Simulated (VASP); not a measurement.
# Sn (Fd-3m) in VASP: single point with PBE

Aim: the single point of Sn with PBE.

All numbers are computed with VASP 6.6.1; they aren't measurements. Logs are shortened: lines on timing, memory, paths and dates and some standing lists are left out, and cuts for length are marked.

## Step 1: The cell of the first run

It takes space group Fd-3m (No. 227, cubic). The conventional cell has a = 6.655 Å, b = 6.655 Å, c = 6.655 Å, α = 90.00°, β = 90.00°, γ = 90.00°. Sn (site symmetry -43m) has 4 Sn at 2.88 Å within 3.8 Å.

This isn't the form of Sn at room conditions, which is tetragonal (white tin).

## Step 2: Single point, PBE

INCAR reads:

```
ALGO = Normal ; EDIFF = 1E-6
ENCUT = 500 ; GGA = PE
GGA_COMPAT = False ; ISIF = 2
ISMEAR = -1 ; LASPH = True
LCHARG = False ; LREAL = False
LWAVE = False ; NBANDS = 21
NELM = 120 ; PREC = Accurate
SIGMA = 0.1
```

KPOINTS reads:

```
k-points
0
Gamma
  6 6 6
```

POSCAR reads:

```
Sn
1.0
   -3.3274830819      0.0000000000      3.3274830819
    0.0000000000      3.3274830819      3.3274830819
   -3.3274830819      3.3274830819      0.0000000000
Sn
2
Direct
    0.0000000000      0.0000000000      0.0000000000
    0.2500000000      0.2500000000      0.2500000000
```

Potentials or basis: VASP PAW PBE potentials, release 64 (Sn_d).

Command:

```console
cat potpaw_PBE.64/Sn_d/POTCAR > POTCAR
mpirun -np 1 vasp_std > vasp.out
```

OUTCAR:

```text
EDIFF = 1E-6
   ENCUT = 500
   GGA = PE
   ISIF = 2
   ISMEAR = -1
   LASPH = True
   LREAL = False
   NELM = 120
   PREC = Accurate

 ion  position               nearest neighbor table
   1  0.000  0.000  0.000-   2 2.88   2 2.88   2 2.88   2 2.88
   2  0.250  0.250  0.250-   1 2.88   1 2.88   1 2.88   1 2.88

  LATTYP: Found a face centered cubic cell.
 ALAT       =     6.6549661638

  Lattice vectors:

 A1 = (  -3.3274830819,   0.0000000000,   3.3274830819)
 A2 = (   0.0000000000,   3.3274830819,   3.3274830819)
 A3 = (  -3.3274830819,   3.3274830819,   0.0000000000)

Analysis of symmetry for initial positions (statically):
=====================================================================
 Subroutine PRICEL returns:
 Original cell was already a primitive cell.

 Routine SETGRP: Setting up the symmetry group for a
 face centered cubic supercell.

 Subroutine GETGRP returns: Found 48 space group operations
 (whereof 24 operations were pure point group operations)
 out of a pool of 48 trial point group operations.

The static configuration has the point symmetry T_d .
 The point group associated with its full space group is O_h .

Analysis of symmetry for dynamics (positions and initial velocities):
=====================================================================
 Subroutine PRICEL returns:
 Original cell was already a primitive cell.

 Routine SETGRP: Setting up the symmetry group for a
 face centered cubic supercell.

 Subroutine GETGRP returns: Found 48 space group operations
 (whereof 24 operations were pure point group operations)
 out of a pool of 48 trial point group operations.

The dynamic configuration has the point symmetry T_d .
 The point group associated with its full space group is O_h .

 Subroutine INISYM returns: Found 48 space group operations
 (whereof 24 operations are pure point group operations),
 and found     1 'primitive' translations

----------------------------------------------------------------------------------------

                                     Primitive cell

  volume of cell :      73.6847

  direct lattice vectors                    reciprocal lattice vectors
    -3.327483082  0.000000000  3.327483082    -0.150263724 -0.150263724  0.150263724
     0.000000000  3.327483082  3.327483082     0.150263724  0.150263724  0.150263724
    -3.327483082  3.327483082  0.000000000    -0.150263724  0.150263724 -0.150263724

  length of vectors
     4.705771703  4.705771703  4.705771703     0.260264405  0.260264405  0.260264405

  position of ions in fractional coordinates (direct lattice)
     0.000000000  0.000000000  0.000000000
     0.250000000  0.250000000  0.250000000

  ion indices of the primitive-cell ions
   primitive index   ion index
                 1           1
                 2           2

----------------------------------------------------------------------------------------

 KPOINTS: k-points

Automatic generation of k-mesh.
 Grid dimensions read from file:
 generate k-points for:    6    6    6

 Generating k-lattice:

  Cartesian coordinates                     Fractional coordinates (reciprocal lattice)
    -0.025043954 -0.025043954  0.025043954     0.166666667  0.000000000  0.000000000
     0.025043954  0.025043954  0.025043954     0.000000000  0.166666667  0.000000000
    -0.025043954  0.025043954 -0.025043954     0.000000000  0.000000000  0.166666667

  Length of vectors
     0.043377401  0.043377401  0.043377401

  Shift w.r.t. Gamma in fractional coordinates (k-lattice)
     0.000000000  0.000000000  0.000000000

 Subroutine IBZKPT returns following result:
 ===========================================

 Found     16 irreducible k-points:

 Following reciprocal coordinates:
            Coordinates               Weight
  0.000000  0.000000  0.000000      1.000000
  0.166667  0.000000  0.000000      8.000000
  0.333333  0.000000  0.000000      8.000000
  0.500000  0.000000  0.000000      4.000000
  0.166667  0.166667  0.000000      6.000000
  0.333333  0.166667  0.000000     24.000000
[... 8 lines left out ...]
 -0.333333  0.333333  0.166667     24.000000
 -0.333333  0.500000  0.166667     12.000000
   k-points           NKPTS =     16   k-points in BZ     NKDIM =     16   number of bands    NBANDS=     21
   number of dos      NEDOS =    301   number of ions     NIONS =      2
   total plane-waves  NPLWV =  46656
   dimension x,y,z NGX =    36 NGY =   36 NGZ =   36
   dimension x,y,z NGXF=    72 NGYF=   72 NGZF=   72
   ions per type =               2
   NGX,Y,Z   is equivalent  to a cutoff of  12.72, 12.72, 12.72 a.u.
   NGXF,Y,Z  is equivalent  to a cutoff of  25.44, 25.44, 25.44 a.u.
 SYSTEM =  unknown system
   PREC   = accura    normal or accurate (medium, high low for compatibility)
   ISTART =      0    job   : 0-new  1-cont  2-samecut
   ICHARG =      2    charge: 1-file 2-atom 10-const
   ISPIN  =      1    spin polarized calculation?
   LNONCOLLINEAR =      F non collinear calculations
   LSORBIT =      F    spin-orbit coupling
   LASPH  =      T    aspherical Exc in radial PAW
   ENCUT  =  500.0 eV  36.75 Ry    6.06 a.u.   8.58  8.58  8.58*2*pi/ulx,y,z
   NELM   =    120;   NELMIN=  2; NELMDL= -5     # of ELM steps
   EDIFF  = 0.1E-05   stopping-criterion for ELM
   LREAL  =      F    real-space projection
   EDIFFG = 0.1E-04   stopping-criterion for IOM
   NSW    =      0    number of steps for IOM
   IBRION =     -1    ionic relax: 0-MD 1-quasi-New 2-CG
   NFREE  =      0    steps in history (QN), initial steepest desc. (CG)
   ISIF   =      2    stress and relaxation
   ISYM   =      2    0-nonsym 1-usesym 2-fastsym
   POTIM  = 0.5000    time-step for ionic-motion
   TEBEG  =    0.0;   TEEND  =   0.0 temperature during run
   PSTRESS=    0.0 pullay stress
   NELECT =      28.0000    total number of electrons
   NUPDOWN=      -1.0000    fix difference up-down
   EMIN   =  10.00;   EMAX   =-10.00  energy-range for DOS
   EFERMI =   0.00;   METHOD = LEGACY
   ISMEAR =    -1;   SIGMA  =   0.10  broadening in eV -4-tet -1-fermi 0-gaus
   EFERMI_NEDOS =   21; number of points for ismear=-14 and -15
   IALGO  =     38    algorithm
   IMIX   =      4    mixing-type and parameters
     AMIX     =   0.40;   BMIX     =  1.00
     AMIX_MAG =   1.60;   BMIX_MAG =  1.00
  volume/ion in A,a.u.               =      36.84       248.62
  Fermi-wavevector in a.u.,A,eV,Ry     =   1.185773  2.240787 19.130584  1.406058
  Thomas-Fermi vector in A             =   2.321960
   LORBIT       =      0    0 simple, 1 ext, 2 COOP (PROOUT), +10 PAW based schemes
   GGA     = PE    functional components
   LHFCALC =     F    Hartree Fock is set to
   AEXX    =    0.0000 exact exchange contribution
   IVDW    =     0    specifies the selected vdW correction
   LEPSILON=     F    determine dielectric tensor
   LRPA    =     F    only Hartree local field effects (RPA)
 non-spin polarized calculation
  energy-cutoff  :      500.00
  volume of cell :       73.68
 maximum number of plane-waves:      1895
 NGX is ok and might be reduce to    36

 number of electron      28.0000007 magnetization

 Free energy of the ion-electron system (eV)
  ---------------------------------------------------
  ext. energy  EPLUGINS =         0.00000000
  ---------------------------------------------------
  free energy    TOTEN  =        -7.66696983 eV

  energy without entropy =       -7.65212679  energy(sigma->0) =       -7.65954831

 E-fermi :   4.7645     XC(G=0):  -8.5457

 val. band max:        4.7339077306   @ k =   0.5000   0.0000   0.0000
 cond. band min:       4.8997067445   @ k =   0.3333   0.0000   0.0000
 fundamental gap:      0.1657990138
 Fermi energy:         4.7644962728

 k-point     1 :       0.0000    0.0000    0.0000
  band No.  band energies     occupation
      1     -16.6702      2.00000
      2     -16.6702      2.00000
      3     -16.6702      2.00000
      4     -16.6205      2.00000
      5     -16.6205      2.00000
      6     -16.3681      2.00000
[... 13 lines left out ...]
     20      12.6587      0.00000
     21      12.6587      0.00000

 k-point     2 :       0.1667    0.0000    0.0000
  band No.  band energies     occupation
      1     -16.6832      2.00000
      2     -16.6832      2.00000
      3     -16.6647      2.00000
      4     -16.6017      2.00000
      5     -16.6017      2.00000
      6     -16.3955      2.00000
[... 13 lines left out ...]
     20      11.7217      0.00000
     21      11.7217      0.00000

 k-point     3 :       0.3333    0.0000    0.0000
  band No.  band energies     occupation
      1     -16.6962      2.00000
      2     -16.6962      2.00000
      3     -16.6533      2.00000
      4     -16.5788      2.00000
      5     -16.5788      2.00000
      6     -16.4154      2.00000
[... 13 lines left out ...]
     20      12.0851      0.00000
     21      12.0851      0.00000

 k-point     4 :       0.5000    0.0000    0.0000
  band No.  band energies     occupation
      1     -16.6999      2.00000
      2     -16.6999      2.00000
      3     -16.6472      2.00000
      4     -16.5713      2.00000
      5     -16.5713      2.00000
      6     -16.4211      2.00000
[... 13 lines left out ...]
     20      13.0993      0.00000
     21      13.4403      0.00000

 k-point     5 :       0.1667    0.1667    0.0000
  band No.  band energies     occupation
      1     -16.6821      2.00000
      2     -16.6821      2.00000
      3     -16.6762      2.00000
      4     -16.6031      2.00000
      5     -16.5801      2.00000
      6     -16.4317      2.00000
[... 13 lines left out ...]
     20      11.3226      0.00000
     21      12.9600      0.00000
[... 190 lines left out ...]
     20      13.6548      0.00000
     21      14.9883      0.00000

 k-point    14 :       0.5000    0.3333    0.1667
  band No.  band energies     occupation
      1     -16.7171      2.00000
      2     -16.7123      2.00000
      3     -16.6202      2.00000
      4     -16.5557      2.00000
      5     -16.5184      2.00000
      6     -16.4942      2.00000
[... 13 lines left out ...]
     20      12.6724      0.00000
     21      14.3175      0.00000

 k-point    15 :      -0.3333    0.3333    0.1667
  band No.  band energies     occupation
      1     -16.7282      2.00000
      2     -16.7163      2.00000
      3     -16.5934      2.00000
      4     -16.5342      2.00000
      5     -16.5106      2.00000
      6     -16.4986      2.00000
[... 13 lines left out ...]
     20      13.9180      0.00000
     21      14.1854      0.00000

 k-point    16 :      -0.3333    0.5000    0.1667
  band No.  band energies     occupation
      1     -16.7233      2.00000
      2     -16.7233      2.00000
      3     -16.5676      2.00000
      4     -16.5676      2.00000
      5     -16.4949      2.00000
      6     -16.4949      2.00000
[... 13 lines left out ...]
     20      13.4853      0.00000
     21      14.7706      0.00000

------------------------ aborting loop because EDIFF is reached ----------------------------------------

  FORCE on cell =-STRESS in cart. coord.  units (eV):
  Direction    XX          YY          ZZ          XY          YZ          ZX
  --------------------------------------------------------------------------------------
  -------------------------------------------------------------------------------------
  Total        0.0423017      0.0423017      0.0423017     -0.0000000      0.0000000      0.0000000
  in kB        0.9197942      0.9197942      0.9197942     -0.0000000      0.0000000      0.0000000
  external PRESSURE =       0.9197942 kB  Pullay stress =       0.0000000 kB

 VOLUME and BASIS-vectors are now :
 -----------------------------------------------------------------------------
  energy-cutoff  :      500.00
  volume of cell :       73.68
      direct lattice vectors                 reciprocal lattice vectors
    -3.327483082  0.000000000  3.327483082    -0.150263724 -0.150263724  0.150263724
     0.000000000  3.327483082  3.327483082     0.150263724  0.150263724  0.150263724
    -3.327483082  3.327483082  0.000000000    -0.150263724  0.150263724 -0.150263724

 POSITION                                       TOTAL-FORCE (eV/Angst)
 -----------------------------------------------------------------------------------
      0.00000      0.00000      0.00000         0.000000     -0.000000     -0.000000
     -1.66374      1.66374      1.66374        -0.000000      0.000000      0.000000
 -----------------------------------------------------------------------------------
    total drift:                               -0.000000      0.000000      0.000000

  FREE ENERGIE OF THE ION-ELECTRON SYSTEM (eV)
  ---------------------------------------------------
  free  energy   TOTEN  =        -7.6669698282 eV

  energy  without entropy=       -7.6521267915  energy(sigma->0) =       -7.65954831
```

Wall time 17 s (1 thread of Intel Xeon 8481C, shared host); peak memory 0.2 GiB.

What came out:

| Item | Value |
| --- | --- |
| Free energy | -7.6670 eV |
| Pressure | 0.1 GPa |
| Band gap on the k mesh | zero (bands 14 and 15 overlap by 0.23 eV) |

Caveat: spin-orbit coupling is left out, which moves the levels of the heavy elements.

The gap in the log of VASP goes by the Fermi energy; the results here count the filled bands.